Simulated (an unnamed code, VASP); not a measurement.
## Two plane-wave programs on Ga4AsP3

File INCAR:

```
SYSTEM = Ga4AsP3
ALGO = Normal
EDIFF = 1E-6
ENCUT = 520
GGA = PE
GGA_COMPAT = .FALSE.
ISIF = 2
ISMEAR = 0
KPAR = 4
LASPH = .TRUE.
LCHARG = .FALSE.
LORBIT = 11
LORBMOM = .TRUE.
LREAL = .FALSE.
LSORBIT = .TRUE.
LWAVE = .FALSE.
MAGMOM = 0 0 0 0 0 0 0 0 0 0 0 0 0 0 0 0 0 0 0 0 0 0 0 0
NBANDS = 90
NELM = 150
PREC = Accurate
SIGMA = 0.01
```

The input KPOINTS:

```
k-points
0
G
  6 6 6
  0 0 0
```

Contents of POSCAR:

```
Ga4AsP3
1.0
   -2.7519796841      2.7519796841      5.5028866002
    2.7519796841     -2.7519796841      5.5028866002
    2.7519796841      2.7519796841     -5.5028866002
P Ga As
3 4 1
Direct
    0.2500000000      0.7500000000      0.5000000000
    0.5000000000      0.5000000000      0.0000000000
    0.7500000000      0.2500000000      0.5000000000
    0.8711420424      0.3830860113      0.0000000000
    0.1288579576      0.1288579576      0.5119439690
    0.3830860113      0.8711420424      0.0000000000
    0.6169139887      0.6169139887      0.4880560310
    0.0000000000      0.0000000000      0.0000000000
```

Input for the unnamed code:

```yaml
crystal:
  lattice:
    - [-2.7519796841, 2.7519796841, 5.5028866002]
    - [2.7519796841, -2.7519796841, 5.5028866002]
    - [2.7519796841, 2.7519796841, -5.5028866002]
  atoms:
    - { symbol: P, position: [0.25, 0.75, 0.5] }
    - { symbol: Ga, position: [0.8711420424, 0.3830860113, 0.0] }
    - { symbol: P, position: [0.5, 0.5, 0.0] }
    - { symbol: Ga, position: [0.1288579576, 0.1288579576, 0.511943969] }
    - { symbol: P, position: [0.75, 0.25, 0.5] }
    - { symbol: Ga, position: [0.3830860113, 0.8711420424, 0.0] }
    - { symbol: As, position: [0.0, 0.0, 0.0] }
    - { symbol: Ga, position: [0.6169139887, 0.6169139887, 0.488056031] }
kpoints:
  mp_grid: { grid: [6, 6, 6] }
  band_path:
    path:
      - [0.0, 0.0, 0.0]
      - [0.0, 0.0, 0.5]
      - [0.25, 0.25, 0.25]
      - [0.0, 0.5, 0.0]
      - [0.5, 0.5, -0.5]
      - [0.3125243707, 0.6874756293, -0.3125243707]
      - [-0.3125243707, 0.3125243707, 0.3125243707]
      - [-0.1250487414, 0.1250487414, 0.5]
      - [0.5, 0.5, -0.1250487414]
    npoints: 1
hamiltonian:
  xc: pbe
scf:
  occupations: { method: fixed }
  n_extra_bands: 12
magnetization:
  noncollinear: true
  spin_orbit: true
output:
  forces: true
  stress: true
  eigenvalues: true
  write_density: true
  write_potential: true
  elf: true
  volumetric_format: npy
```

Alike in both runs: task single point; functional PBE; k mesh 6 × 6 × 6; non-collinear spin, spin-orbit coupling.

```csv
,VASP,unnamed code
version,VASP 6.6.1,unnamed code
potentials or method,"VASP PAW PBE potentials, release 64 (P, Ga_d, As)","plane waves, PAW"
plane-wave cutoff (eV),520,420
occupations,"gaussian, width 0.01 eV",fixed
valence electrons in the cell,72,82
```

```tsv
	VASP	unnamed code	unnamed code less VASP
pressure (GPa)	2.6	2.5	-0.07
rms of the force components (eV/Å)	0.025	0.018	-0.0067
```

VASP's potentials hold 72 valence electrons a cell and the unnamed code's 82, so a difference there can come from the potentials and not from the codes.

Cost of the runs:

- unnamed code: 61 s of wall time on 4 threads of an Arm Neoverse V2, started by `dft run input.yaml --threads 4 --pin off --max-ram 6451MiB --backend cpu --events-out ev --progress --plain --runs-dir out`.

Each time is that of a single run on a host shared with other jobs, which can slow it. A time includes anything else that the run computed. The unnamed code was a development build. These times show the scale of the cost.
